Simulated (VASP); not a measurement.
# Ir (I4/mmm) in VASP: further runs, part 2 of 2

VASP 6.6.1. The steps go on from the part before.

### Step 3. Single point, r2SCAN

This run uses another cell than the first one, of 13.64 Å³/atom.

File POSCAR:

```
Ir
1.0
    0.0000000000      1.8868660000      1.9156000000
    1.8868660000      0.0000000000      1.9156000000
    1.8868660000      1.8868660000      0.0000000000
Ir
1
Direct
    0.0000000000      0.0000000000      0.0000000000
```

File INCAR.step1:

```
SYSTEM = Ir
ALGO = Normal
EDIFF = 1E-5
ENCUT = 550
GGA = PE
GGA_COMPAT = .False.
ISMEAR = 0
LASPH = .True.
LCHARG = .False.
LREAL = .False.
LWAVE = .True.
NBANDS = 10
NELM = 120
PREC = Accurate
SIGMA = 0.1
```

File INCAR.step2:

```
SYSTEM = Ir
ALGO = Normal
EDIFF = 1E-6
ENCUT = 550
GGA_COMPAT = .False.
ISIF = 2
ISMEAR = 0
ISTART = 1
LASPH = .True.
LCHARG = .False.
LMIXTAU = .True.
LREAL = .False.
LWAVE = .False.
METAGGA = R2SCAN
NBANDS = 10
NELM = 120
PREC = Accurate
SIGMA = 0.1
```

File KPOINTS:

```
k-points
0
Gamma
  15 15 15
  0 0 0
```

Potentials or basis: VASP PAW PBE potentials, release 64 (Ir).

Launch:

```
cat potpaw_PBE.64/Ir/POTCAR > POTCAR
cp INCAR.step1 INCAR
mpirun -np 1 vasp_std > vasp.out
cp INCAR.step2 INCAR
mpirun -np 1 vasp_std > vasp.out
```

OUTCAR:

```text
SYSTEM = Ir
   EDIFF = 1E-6
   ENCUT = 550
   ISIF = 2
   ISMEAR = 0
   ISTART = 1
   LASPH = .True.
   LREAL = .False.
   METAGGA = R2SCAN
   NELM = 120
   PREC = Accurate

 ion  position               nearest neighbor table
   1  0.000  0.000  0.000-

  LATTYP: Found a body centered tetragonal cell.
 ALAT       =     2.6684314876
 C/A-ratio  =     1.4357498095

  Lattice vectors:

 A1 = (  -1.8868660000,   0.0000000000,   1.9156000000)
 A2 = (   1.8868660000,   0.0000000000,   1.9156000000)
 A3 = (   0.0000000000,   1.8868660000,  -1.9156000000)

Analysis of symmetry for initial positions (statically):
=====================================================================
 Subroutine PRICEL returns:
 Original cell was already a primitive cell.

 Routine SETGRP: Setting up the symmetry group for a
 body centered tetragonal supercell.

 Subroutine GETGRP returns: Found 16 space group operations
 (whereof 16 operations were pure point group operations)
 out of a pool of 16 trial point group operations.

The static configuration has the point symmetry D_4h.

Analysis of symmetry for dynamics (positions and initial velocities):
=====================================================================
 Subroutine PRICEL returns:
 Original cell was already a primitive cell.

 Routine SETGRP: Setting up the symmetry group for a
 body centered tetragonal supercell.

 Subroutine GETGRP returns: Found 16 space group operations
 (whereof 16 operations were pure point group operations)
 out of a pool of 16 trial point group operations.

The dynamic configuration has the point symmetry D_4h.

 Subroutine INISYM returns: Found 16 space group operations
 (whereof 16 operations are pure point group operations),
 and found     1 'primitive' translations

----------------------------------------------------------------------------------------

                                     Primitive cell

  volume of cell :      13.6401

  direct lattice vectors                    reciprocal lattice vectors
     0.000000000  1.886866000  1.915600000    -0.264989671  0.264989671  0.261014826
     1.886866000  0.000000000  1.915600000     0.264989671 -0.264989671  0.261014826
     1.886866000  1.886866000  0.000000000     0.264989671  0.264989671 -0.261014826

  length of vectors
     2.688826261  2.688826261  2.668431488     0.456692227  0.456692227  0.456692227

  position of ions in fractional coordinates (direct lattice)
     0.000000000  0.000000000  0.000000000

  ion indices of the primitive-cell ions
   primitive index   ion index
                 1           1

----------------------------------------------------------------------------------------

 KPOINTS: k-points

Automatic generation of k-mesh.
 Grid dimensions read from file:
 generate k-points for:   15   15   15

 Generating k-lattice:

  Cartesian coordinates                     Fractional coordinates (reciprocal lattice)
    -0.017665978  0.017665978  0.017400988     0.066666667 -0.000000000  0.000000000
     0.017665978 -0.017665978  0.017400988    -0.000000000  0.066666667  0.000000000
     0.017665978  0.017665978 -0.017400988     0.000000000  0.000000000  0.066666667

  Length of vectors
     0.030446148  0.030446148  0.030446148

  Shift w.r.t. Gamma in fractional coordinates (k-lattice)
     0.000000000  0.000000000  0.000000000

 Subroutine IBZKPT returns following result:
 ===========================================

 Found    288 irreducible k-points:

 Following reciprocal coordinates:
            Coordinates               Weight
  0.000000  0.000000  0.000000      1.000000
  0.066667  0.000000  0.000000      8.000000
  0.133333  0.000000  0.000000      8.000000
  0.200000  0.000000  0.000000      8.000000
  0.266667  0.000000  0.000000      8.000000
  0.333333  0.000000  0.000000      8.000000
[... 16 lines left out ...]
  0.133333  0.133333  0.000000      2.000000
  0.200000  0.133333  0.000000      8.000000
 [... further k-points ...]
   k-points           NKPTS =    288   k-points in BZ     NKDIM =    288   number of bands    NBANDS=     10
   number of dos      NEDOS =    301   number of ions     NIONS =      1
   total plane-waves  NPLWV =  11520
   dimension x,y,z NGX =    24 NGY =   24 NGZ =   20
   dimension x,y,z NGXF=    48 NGYF=   48 NGZF=   40
   ions per type =               1
   NGX,Y,Z   is equivalent  to a cutoff of  14.84, 14.84, 12.46 a.u.
   NGXF,Y,Z  is equivalent  to a cutoff of  29.68, 29.68, 24.92 a.u.
 SYSTEM =  Ir
   PREC   = accura    normal or accurate (medium, high low for compatibility)
   ISTART =      1    job   : 0-new  1-cont  2-samecut
   ICHARG =      0    charge: 1-file 2-atom 10-const
   ISPIN  =      1    spin polarized calculation?
   LNONCOLLINEAR =      F non collinear calculations
   LSORBIT =      F    spin-orbit coupling
   LASPH  =      T    aspherical Exc in radial PAW
   ENCUT  =  550.0 eV  40.42 Ry    6.36 a.u.   5.14  5.14  5.10*2*pi/ulx,y,z
   NELM   =    120;   NELMIN=  2; NELMDL=  0     # of ELM steps
   EDIFF  = 0.1E-05   stopping-criterion for ELM
   LREAL  =      F    real-space projection
   EDIFFG = 0.1E-04   stopping-criterion for IOM
   NSW    =      0    number of steps for IOM
   IBRION =     -1    ionic relax: 0-MD 1-quasi-New 2-CG
   NFREE  =      0    steps in history (QN), initial steepest desc. (CG)
   ISIF   =      2    stress and relaxation
   ISYM   =      2    0-nonsym 1-usesym 2-fastsym
   POTIM  = 0.5000    time-step for ionic-motion
   TEBEG  =    0.0;   TEEND  =   0.0 temperature during run
   PSTRESS=    0.0 pullay stress
   NELECT =       9.0000    total number of electrons
   NUPDOWN=      -1.0000    fix difference up-down
   EMIN   =  10.00;   EMAX   =-10.00  energy-range for DOS
   EFERMI =   0.00;   METHOD = LEGACY
   ISMEAR =     0;   SIGMA  =   0.10  broadening in eV -4-tet -1-fermi 0-gaus
   EFERMI_NEDOS =   21; number of points for ismear=-14 and -15
   IALGO  =     38    algorithm
   IMIX   =      4    mixing-type and parameters
     AMIX     =   0.40;   BMIX     =  1.00
     AMIX_MAG =   1.60;   BMIX_MAG =  1.00
  volume/ion in A,a.u.               =      13.64        92.05
  Fermi-wavevector in a.u.,A,eV,Ry     =   1.425225  2.693284 27.637046  2.031266
  Thomas-Fermi vector in A             =   2.545632
   LORBIT       =      0    0 simple, 1 ext, 2 COOP (PROOUT), +10 PAW based schemes
   METAGGA = R2SCAN    functional components
   LHFCALC =     F    Hartree Fock is set to
   AEXX    =    0.0000 exact exchange contribution
   IVDW    =     0    specifies the selected vdW correction
   LEPSILON=     F    determine dielectric tensor
   LRPA    =     F    only Hartree local field effects (RPA)
 non-spin polarized calculation
 Gauss-broadening in eV      SIGMA  =   0.10
  energy-cutoff  :      550.00
  volume of cell :       13.64
 maximum number of plane-waves:       411
 NGX is ok and might be reduce to    24

 number of electron       9.0000000 magnetization

 Free energy of the ion-electron system (eV)
  ---------------------------------------------------
  ext. energy  EPLUGINS =         0.00000000
  ---------------------------------------------------
  free energy    TOTEN  =       -52.33321601 eV

  energy without entropy =      -52.32859837  energy(sigma->0) =      -52.33090719

 E-fermi :  10.8948     XC(G=0): -15.5823

 val. band max:       10.8896410467   @ k =  -0.4667  -0.0000   0.4000
 cond. band min:      10.8981095196   @ k =  -0.4000   0.2667   0.2000
 fundamental gap:      0.0084684729
 Fermi energy:        10.8947897574

 k-point     1 :       0.0000    0.0000    0.0000
  band No.  band energies     occupation
      1      -1.1143      2.00000
      2       6.4494      2.00000
      3       6.6664      2.00000
      4       6.6664      2.00000
      5       9.3245      2.00000
      6       9.6139      2.00000
      7      25.8453      0.00000
      8      31.5898      0.00000
      9      32.1123      0.00000
     10      32.1123      0.00000
[... 287 lines left out ...]
 k-point    24 :       0.2000    0.1333    0.0000
  band No.  band energies     occupation
      1       0.6416      2.00000
      2       5.3452      2.00000
      3       7.4318      2.00000
      4       7.6353      2.00000
      5       8.2965      2.00000
      6      10.0910      2.00000
      7      28.7643      0.00000
      8      29.1091      0.00000
      9      32.4130      0.00000
     10      32.9037      0.00000

 [... further k-points ...]

------------------------ aborting loop because EDIFF is reached ----------------------------------------

  FORCE on cell =-STRESS in cart. coord.  units (eV):
  Direction    XX          YY          ZZ          XY          YZ          ZX
  --------------------------------------------------------------------------------------
  -------------------------------------------------------------------------------------
  Total        1.8945915      1.8945915      1.3150716      0.0000000     -0.0000000     -0.0000000
  in kB      222.5405810    222.5405810    154.4696085      0.0000000     -0.0000000     -0.0000000
  external PRESSURE =     199.8502568 kB  Pullay stress =       0.0000000 kB

 VOLUME and BASIS-vectors are now :
 -----------------------------------------------------------------------------
  energy-cutoff  :      550.00
  volume of cell :       13.64
      direct lattice vectors                 reciprocal lattice vectors
     0.000000000  1.886866000  1.915600000    -0.264989671  0.264989671  0.261014826
     1.886866000  0.000000000  1.915600000     0.264989671 -0.264989671  0.261014826
     1.886866000  1.886866000  0.000000000     0.264989671  0.264989671 -0.261014826

 POSITION                                       TOTAL-FORCE (eV/Angst)
 -----------------------------------------------------------------------------------
      0.00000      0.00000      0.00000         0.000000      0.000000      0.000000
 -----------------------------------------------------------------------------------
    total drift:                                0.000000      0.000000     -0.000000

  FREE ENERGIE OF THE ION-ELECTRON SYSTEM (eV)
  ---------------------------------------------------
  free  energy   TOTEN  =       -52.3332160053 eV

  energy  without entropy=      -52.3285983704  energy(sigma->0) =      -52.33090719
```

OUTCAR.step1:

```text
SYSTEM = Ir
   EDIFF = 1E-5
   ENCUT = 550
   GGA = PE
   ISMEAR = 0
   LASPH = .True.
[... 531 lines left out ...]
 -----------------------------------------------------------------------------------
      0.00000      0.00000      0.00000        -0.000000      0.000000      0.000000
 -----------------------------------------------------------------------------------
    total drift:                                0.000000      0.000000      0.000000

  FREE ENERGIE OF THE ION-ELECTRON SYSTEM (eV)
  ---------------------------------------------------
  free  energy   TOTEN  =        -8.7894412465 eV

  energy  without entropy=       -8.7845460629  energy(sigma->0) =       -8.78699365
```

OSZICAR.step1:

```text
N       E                     dE             d eps       ncg     rms          rms(c)
DAV:   1     0.502934275343E+02    0.50293E+02   -0.45806E+03  5824   0.865E+02
DAV:   2    -0.840137796834E+01   -0.58695E+02   -0.55691E+02  5908   0.202E+02
DAV:   3    -0.931828044541E+01   -0.91690E+00   -0.91385E+00  6766   0.305E+01
DAV:   4    -0.932682935734E+01   -0.85489E-02   -0.85470E-02  6550   0.271E+00
DAV:   5    -0.932699163745E+01   -0.16228E-03   -0.16228E-03  6724   0.356E-01    0.169E+01
DAV:   6    -0.888926573937E+01    0.43773E+00   -0.69439E-01  6470   0.104E+01    0.716E+00
DAV:   7    -0.879582318887E+01    0.93443E-01   -0.26567E-01  6996   0.593E+00    0.143E+00
DAV:   8    -0.879288997611E+01    0.29332E-02   -0.20842E-03  6260   0.498E-01    0.103E+00
DAV:   9    -0.878943723849E+01    0.34527E-02   -0.23100E-03  6448   0.681E-01    0.192E-02
DAV:  10    -0.878944124653E+01   -0.40080E-05   -0.13670E-05  7346   0.356E-02
   1 F= -.87894412E+01 E0= -.87869937E+01  d E =-.489518E-02
```

It took 99 s on 1 thread of Intel Xeon (Emerald Rapids), shared host; peak memory 0.18 GiB.

What came out:

* Free energy: -52.3332 eV
* Pressure: 20.0 GPa
* Band gap on the k mesh: zero (an odd number of electrons rules out a gap without spin polarisation)

Stress tensor (GPa, compression positive):
```
22.25  0.00  0.00
 0.00 22.25  0.00
 0.00  0.00 15.45
```

Levels at points of the mesh, in eV from the Fermi level:
```
           k point  band 1  band 2  band 3  band 4  band 5  band 6  band 7  band 8
(0.00, 0.00, 0.00)  -12.01   -4.45   -4.23   -4.23   -1.57   -1.28   14.95   20.70
```

Caveat: the stress differs along the axes, from 15 to 22 GPa; the PAW data sets were made with another functional, which shifts forces and pressure a little; spin-orbit coupling is left out, which moves the levels of the heavy elements.

The gap in the log of VASP goes by the Fermi energy; the results here count the filled bands.